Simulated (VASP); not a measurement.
# RaSe (P-6m2) in VASP: notebook

RaSe is run at these levels: PBE; tasks: single point.

Program: VASP 6.6.1. These are calculated values, not measurements. Logs are shortened: lines on timing, memory, paths and dates and some standing lists are left out, and cuts for length are marked.

**1. The cell of the first run**

Symmetry: P-6m2, No. 187, hexagonal system. Conventional cell: a = 4.673 Å, b = 4.673 Å, c = 4.226 Å, α = 90.00°, β = 90.00°, γ = 120.00°. Ra (site symmetry -6m2) has 6 Se at 3.43 Å and 8 Ra at 4.23 to 4.67 Å within 4.7 Å. Se (site symmetry -6m2) has 6 Ra at 3.43 Å and 8 Se at 4.23 to 4.67 Å within 4.7 Å.

**2. Single point, PBE (39.96 Å³/atom)**

Contents of INCAR:

```
SYSTEM = RaSe
ALGO = Normal
EDIFF = 1E-6
ENCUT = 500
GGA = PE
GGA_COMPAT = .FALSE.
ISIF = 2
ISMEAR = 0
LASPH = .TRUE.
LCHARG = .TRUE.
LELF = .TRUE.
LREAL = .FALSE.
LVHAR = .TRUE.
LWAVE = .FALSE.
NBANDS = 15
NELM = 120
PREC = Accurate
SIGMA = 0.05
```

Contents of KPOINTS:

```
k-points
0
G
  4 4 4
  0 0 0
```

Contents of POSCAR:

```
RaSe
1.0
    4.6728828249      0.0000000000      0.0000000000
   -2.3364414124      4.0468352353      0.0000000000
    0.0000000000      0.0000000000      4.2262907549
Ra Se
1 1
Direct
    0.0000000000      0.0000000000      0.0000000000
    0.6666666667      0.3333333333      0.5000000000
```

Potentials or basis: VASP PAW PBE potentials, release 64 (Ra_sv, Se).

On the command line:

```bash
> cat potpaw_PBE.64/Ra_sv/POTCAR potpaw_PBE.64/Se/POTCAR > POTCAR
> mpirun -np 1 vasp_std > vasp.out
```

OUTCAR:

```text
SYSTEM = RaSe
   EDIFF = 1E-6
   ENCUT = 500
   GGA = PE
   ISIF = 2
   ISMEAR = 0
   LASPH = .TRUE.
   LREAL = .FALSE.
   NELM = 120
   PREC = Accurate

 ion  position               nearest neighbor table
   1  0.000  0.000  0.000-
   2  0.667  0.333  0.500-

  LATTYP: Found a hexagonal cell.
 ALAT       =     4.6728828249
 C/A-ratio  =     0.9044290031

  Lattice vectors:

 A1 = (   4.6728828249,   0.0000000000,   0.0000000000)
 A2 = (  -2.3364414124,   4.0468352353,   0.0000000000)
 A3 = (   0.0000000000,   0.0000000000,   4.2262907549)

Analysis of symmetry for initial positions (statically):
=====================================================================
 Subroutine PRICEL returns:
 Original cell was already a primitive cell.

 Routine SETGRP: Setting up the symmetry group for a
 hexagonal supercell.

 Subroutine GETGRP returns: Found 12 space group operations
 (whereof 12 operations were pure point group operations)
 out of a pool of 24 trial point group operations.

The static configuration has the point symmetry D_3h.

Analysis of symmetry for dynamics (positions and initial velocities):
=====================================================================
 Subroutine PRICEL returns:
 Original cell was already a primitive cell.

 Routine SETGRP: Setting up the symmetry group for a
 hexagonal supercell.

 Subroutine GETGRP returns: Found 12 space group operations
 (whereof 12 operations were pure point group operations)
 out of a pool of 24 trial point group operations.

The dynamic configuration has the point symmetry D_3h.

 Subroutine INISYM returns: Found 12 space group operations
 (whereof 12 operations are pure point group operations),
 and found     1 'primitive' translations

----------------------------------------------------------------------------------------

                                     Primitive cell

  volume of cell :      79.9208

  direct lattice vectors                    reciprocal lattice vectors
     4.672882825  0.000000000  0.000000000     0.214000658  0.123553338  0.000000000
    -2.336441412  4.046835235  0.000000000     0.000000000  0.247106675  0.000000000
     0.000000000  0.000000000  4.226290755     0.000000000  0.000000000  0.236614104

  length of vectors
     4.672882825  4.672882825  4.226290755     0.247106675  0.247106675  0.236614104

  position of ions in fractional coordinates (direct lattice)
     0.000000000  0.000000000  0.000000000
     0.666666667  0.333333333  0.500000000

  ion indices of the primitive-cell ions
   primitive index   ion index
                 1           1
                 2           2

[... 71 lines left out ...]
   EMIN   =  10.00;   EMAX   =-10.00  energy-range for DOS
   EFERMI =   0.00;   METHOD = LEGACY
   ISMEAR =     0;   SIGMA  =   0.05  broadening in eV -4-tet -1-fermi 0-gaus
   EFERMI_NEDOS =   21; number of points for ismear=-14 and -15
   IALGO  =     38    algorithm
   IMIX   =      4    mixing-type and parameters
     AMIX     =   0.40;   BMIX     =  1.00
     AMIX_MAG =   1.60;   BMIX_MAG =  1.00
  volume/ion in A,a.u.               =      39.96       269.67
  Fermi-wavevector in a.u.,A,eV,Ry     =   0.957697  1.809785 12.479046  0.917184
  Thomas-Fermi vector in A             =   2.086738
   LORBIT       =      0    0 simple, 1 ext, 2 COOP (PROOUT), +10 PAW based schemes
   GGA     = PE    functional components
   LHFCALC =     F    Hartree Fock is set to
   AEXX    =    0.0000 exact exchange contribution
   IVDW    =     0    specifies the selected vdW correction
   LEPSILON=     F    determine dielectric tensor
   LRPA    =     F    only Hartree local field effects (RPA)
 non-spin polarized calculation
 Gauss-broadening in eV      SIGMA  =   0.05
  energy-cutoff  :      500.00
  volume of cell :       79.92
 maximum number of plane-waves:      2085
 NGX is ok and might be reduce to    36
   NGX = 17   NGY = 17   NGZ = 15

 number of electron      15.9999998 magnetization

 Free energy of the ion-electron system (eV)
  ---------------------------------------------------
  ext. energy  EPLUGINS =         0.00000000
  ---------------------------------------------------
  free energy    TOTEN  =        -8.45048264 eV

  energy without entropy =       -8.45048264  energy(sigma->0) =       -8.45048264

 E-fermi :   2.5848     XC(G=0):  -8.3789

 val. band max:        2.2864231385   @ k =   0.0000   0.0000   0.0000
 cond. band min:       3.9744647618   @ k =   0.0000   0.0000   0.0000
 fundamental gap:      1.6880416233
 Fermi energy:         2.5847898264

 k-point     1 :       0.0000    0.0000    0.0000
  band No.  band energies     occupation
      1     -26.6680      2.00000
      2      -8.7820      2.00000
      3      -8.3264      2.00000
      4      -8.3264      2.00000
      5      -8.1798      2.00000
      6       1.5325      2.00000
      7       1.5325      2.00000
      8       2.2864      2.00000
      9       3.9745      0.00000
     10       4.5140      0.00000
     11       7.6116      0.00000
     12       7.6116      0.00000
     13       8.8399      0.00000
     14       8.8399      0.00000
[... 185 lines left out ...]
      2      -9.0841      2.00000
      3      -8.6053      2.00000
      4      -8.4168      2.00000
      5      -8.2113      2.00000
      6       0.5599      2.00000
      7       0.8326      2.00000
      8       1.8306      2.00000
      9       5.5570      0.00000
     10       6.9034      0.00000
     11       8.1280      0.00000
     12       8.7398      0.00000
     13       9.3979      0.00000
     14      10.3017      0.00000
     15      10.4566      0.00000

------------------------ aborting loop because EDIFF is reached ----------------------------------------

  FORCE on cell =-STRESS in cart. coord.  units (eV):
  Direction    XX          YY          ZZ          XY          YZ          ZX
  --------------------------------------------------------------------------------------
  -------------------------------------------------------------------------------------
  Total       -0.0837489     -0.0837489      0.1938240     -0.0000000     -0.0000000      0.0000000
  in kB       -1.6789203     -1.6789203      3.8856026     -0.0000000     -0.0000000      0.0000000
  external PRESSURE =       0.1759206 kB  Pullay stress =       0.0000000 kB

 VOLUME and BASIS-vectors are now :
 -----------------------------------------------------------------------------
  energy-cutoff  :      500.00
  volume of cell :       79.92
      direct lattice vectors                 reciprocal lattice vectors
     4.672882825  0.000000000  0.000000000     0.214000658  0.123553338  0.000000000
    -2.336441412  4.046835235  0.000000000     0.000000000  0.247106675  0.000000000
     0.000000000  0.000000000  4.226290755     0.000000000  0.000000000  0.236614104

 POSITION                                       TOTAL-FORCE (eV/Angst)
 -----------------------------------------------------------------------------------
      0.00000      0.00000      0.00000         0.000000      0.000000      0.000000
      2.33644      1.34895      2.11315        -0.000000      0.000000      0.000000
 -----------------------------------------------------------------------------------
    total drift:                               -0.000000      0.000000     -0.000000

  FREE ENERGIE OF THE ION-ELECTRON SYSTEM (eV)
  ---------------------------------------------------
  free  energy   TOTEN  =        -8.4504826352 eV

  energy  without entropy=       -8.4504826352  energy(sigma->0) =       -8.45048264
```

Wall time 27 s (1 thread of Intel Xeon 8259CL, shared host); peak memory 0.21 GiB.

What came out:

```
Free energy            : -8.4505 eV
Pressure               : 0.0 GPa
Band gap on the k mesh : 1.69 eV
```

Stress tensor (GPa, compression positive):
```
-0.17  0.00  0.00
 0.00 -0.17  0.00
 0.00  0.00  0.39
```

Levels at points of the mesh, in eV from the valence-band top:
```csv
k point,band 5,band 6,band 7,band 8,band 9,band 10,band 11,band 12
"(0.00, 0.00, 0.00)",-10.47,-0.75,-0.75,0.00,1.69,2.23,5.33,5.33
"(0.50, 0.00, 0.00)",-9.78,-2.05,-0.58,-0.44,2.20,5.04,5.47,5.87
"(0.00, 0.00, 0.50)",-9.52,-2.51,-0.67,-0.67,3.91,3.91,4.39,4.60
"(0.50, 0.00, 0.50)",-10.51,-1.54,-1.17,-1.13,3.32,4.56,6.86,7.11
```

Caveat: spin-orbit coupling is left out, which moves the levels of the heavy elements.

**3. Single point, PBE (41.38 Å³/atom)**

This run uses another cell than the first one, of 41.38 Å³/atom.

INCAR, as its differences from that of step 2:

```diff
@@ -9,6 +9,4 @@
 LASPH = .TRUE.
-LCHARG = .TRUE.
-LELF = .TRUE.
+LCHARG = .FALSE.
 LREAL = .FALSE.
-LVHAR = .TRUE.
 LWAVE = .FALSE.
```

KPOINTS is that of step 2.

Contents of POSCAR:

```
RaSe
1.0
    4.7274068489      0.0000000000      0.0000000000
   -2.3637034244      4.0940544252      0.0000000000
    0.0000000000      0.0000000000      4.2756038636
Ra Se
1 1
Direct
    0.0000000000      0.0000000000      0.0000000000
    0.6666666667      0.3333333333      0.5000000000
```

Potentials or basis: VASP PAW PBE potentials, release 64 (Ra_sv, Se).

On the command line:

```bash
> cat potpaw_PBE.64/Ra_sv/POTCAR potpaw_PBE.64/Se/POTCAR > POTCAR
> mpirun -np 1 vasp_std > vasp.out
```

Wall time 30 s (1 thread of Intel Xeon 8259CL, shared host); peak memory 0.2 GiB.

Results (log left out):

```yaml
Free_energy: -8.4417 eV
Pressure: -1.0 GPa
Band_gap_on_the_k_mesh: 1.63 eV
```

Stress tensor (GPa, compression positive):
```
-1.10  0.00  0.00
 0.00 -1.10  0.00
 0.00  0.00 -0.80
```

Levels at points of the mesh, in eV from the valence-band top:
```csv
k point,band 5,band 6,band 7,band 8,band 9,band 10,band 11,band 12
"(0.00, 0.00, 0.00)",-10.54,-0.70,-0.70,0.00,1.63,2.26,5.25,5.25
"(0.50, 0.00, 0.00)",-9.84,-1.97,-0.53,-0.42,2.25,4.90,5.38,5.79
"(0.00, 0.00, 0.50)",-9.60,-2.41,-0.61,-0.61,3.90,3.90,4.33,4.58
"(0.50, 0.00, 0.50)",-10.50,-1.48,-1.09,-1.08,3.27,4.48,6.74,6.95
```

Caveat: spin-orbit coupling is left out, which moves the levels of the heavy elements.

**4. Single point, PBE (43.55 Å³/atom)**

This run uses another cell than the first one, of 43.55 Å³/atom.

Contents of INCAR:

```
SYSTEM = RaSe
PREC = Accurate
ENCUT = 500
EDIFF = 1E-6
ISMEAR = 0
SIGMA = 0.05
LREAL = .FALSE.
LASPH = .TRUE.
NELM = 120
ALGO = Normal
ISIF = 2
LWAVE = .FALSE.
LCHARG = .FALSE.
GGA = PE
NBANDS = 15
GGA_COMPAT = .FALSE.
```

Contents of KPOINTS:

```
regular mesh
0
G
  4 4 4
  0 0 0
```

Contents of POSCAR:

```
RaSe
1.0
    4.8089298842      0.0000000000      0.0000000000
   -2.4044649421      4.1646554447      0.0000000000
    0.0000000000      0.0000000000      4.3493356611
Ra Se
1 1
Direct
    0.0000000000      0.0000000000      0.0000000000
    0.6666666667      0.3333333333      0.5000000000
```

Potentials or basis: VASP PAW PBE potentials, release 64 (Ra_sv, Se).

On the command line:

```bash
> cat potpaw_PBE.64/Ra_sv/POTCAR potpaw_PBE.64/Se/POTCAR > POTCAR
> mpirun -np 1 vasp_std > vasp.out
```

OUTCAR:

```text
SYSTEM = RaSe
   PREC = Accurate
   ENCUT = 500
   EDIFF = 1E-6
   ISMEAR = 0
   LREAL = .FALSE.
   LASPH = .TRUE.
   NELM = 120
   ISIF = 2
   GGA = PE

 ion  position               nearest neighbor table
   1  0.000  0.000  0.000-
   2  0.667  0.333  0.500-

  LATTYP: Found a hexagonal cell.
 ALAT       =     4.8089298842
 C/A-ratio  =     0.9044290031

  Lattice vectors:

 A1 = (   4.8089298842,   0.0000000000,   0.0000000000)
 A2 = (  -2.4044649421,   4.1646554447,   0.0000000000)
 A3 = (   0.0000000000,   0.0000000000,   4.3493356611)

Analysis of symmetry for initial positions (statically):
=====================================================================
 Subroutine PRICEL returns:
 Original cell was already a primitive cell.

 Routine SETGRP: Setting up the symmetry group for a
 hexagonal supercell.

 Subroutine GETGRP returns: Found 12 space group operations
 (whereof 12 operations were pure point group operations)
 out of a pool of 24 trial point group operations.

The static configuration has the point symmetry D_3h.

Analysis of symmetry for dynamics (positions and initial velocities):
[... 160 lines left out ...]
      5      -8.8905      2.00000
      6       1.1467      2.00000
      7       1.1467      2.00000
      8       1.7698      2.00000
      9       3.3081      0.00000
     10       4.0736      0.00000
     11       6.9097      0.00000
     12       6.9097      0.00000
     13       8.0416      0.00000
     14       8.0416      0.00000
[... 185 lines left out ...]
      2      -9.5308      2.00000
      3      -9.2265      2.00000
      4      -9.0921      2.00000
      5      -8.7007      2.00000
      6       0.3009      2.00000
      7       0.4324      2.00000
      8       1.3283      2.00000
      9       4.9728      0.00000
     10       6.2317      0.00000
     11       7.3487      0.00000
     12       7.9516      0.00000
     13       8.4708      0.00000
     14       9.4452      0.00000
     15       9.5103      0.00000

------------------------ aborting loop because EDIFF is reached ----------------------------------------

  FORCE on cell =-STRESS in cart. coord.  units (eV):
  Direction    XX          YY          ZZ          XY          YZ          ZX
  --------------------------------------------------------------------------------------
  -------------------------------------------------------------------------------------
  Total       -1.2064843     -1.2064843     -1.2247889      0.0000000     -0.0000000      0.0000000
  in kB      -22.1912530    -22.1912530    -22.5279346      0.0000000     -0.0000000      0.0000000
  external PRESSURE =     -22.3034802 kB  Pullay stress =       0.0000000 kB

 VOLUME and BASIS-vectors are now :
 -----------------------------------------------------------------------------
  energy-cutoff  :      500.00
  volume of cell :       87.11
      direct lattice vectors                 reciprocal lattice vectors
     4.808929884  0.000000000  0.000000000     0.207946471  0.120057951  0.000000000
    -2.404464942  4.164655445  0.000000000     0.000000000  0.240115902  0.000000000
     0.000000000  0.000000000  4.349335661     0.000000000  0.000000000  0.229920171

 POSITION                                       TOTAL-FORCE (eV/Angst)
 -----------------------------------------------------------------------------------
      0.00000      0.00000      0.00000        -0.000000      0.000000      0.000000
      2.40446      1.38822      2.17467         0.000000     -0.000000      0.000000
 -----------------------------------------------------------------------------------
    total drift:                               -0.000000      0.000000      0.000000

  FREE ENERGIE OF THE ION-ELECTRON SYSTEM (eV)
  ---------------------------------------------------
  free  energy   TOTEN  =        -8.3971800199 eV

  energy  without entropy=       -8.3971800199  energy(sigma->0) =       -8.39718002
```

stdout:

```text
POSCAR found type information on POSCAR RaSe
 POSCAR found :  2 types and       2 ions
 scaLAPACK will be used
 LDA part: xc-table for (Slater+PW92), standard interpolation
 POSCAR, INCAR and KPOINTS ok, starting setup
 FFT: planning ... GRIDC
 FFT: planning ... GRID_SOFT
 FFT: planning ... GRID
 WAVECAR not read
 entering main loop
```

It took 23 s on 1 thread of Intel Xeon 8259CL, shared host; peak memory 0.21 GiB.

What came out:

```yaml
Free_energy: -8.3972 eV
Pressure: -2.2 GPa
Band_gap_on_the_k_mesh: 1.54 eV
```

Caveat: spin-orbit coupling is left out, which moves the levels of the heavy elements.

**5. Overview**

```csv
cell,gap on the mesh (eV),pressure (GPa)
"a = 4.673, b = 4.673, c = 4.226 Å, angles 90.0, 90.0, 120.0°, 2 atoms",1.69,0.0
"a = 4.727, b = 4.727, c = 4.276 Å, angles 90.0, 90.0, 120.0°, 2 atoms",1.63,-1.0
"a = 4.809, b = 4.809, c = 4.349 Å, angles 90.0, 90.0, 120.0°, 2 atoms",1.54,-2.2
```

Alike in all rows: task single point; level PBE; potentials or basis VASP PAW PBE potentials, release 64 (Ra_sv, Se); no spin polarisation; k mesh 4 × 4 × 4; cutoff (eV) 500; smearing gaussian 0.05 eV.

Caveats: spin-orbit coupling is left out, which moves the levels of the heavy elements.

Total energies depend on the potentials used, so only differences within one code and one set of settings carry meaning.
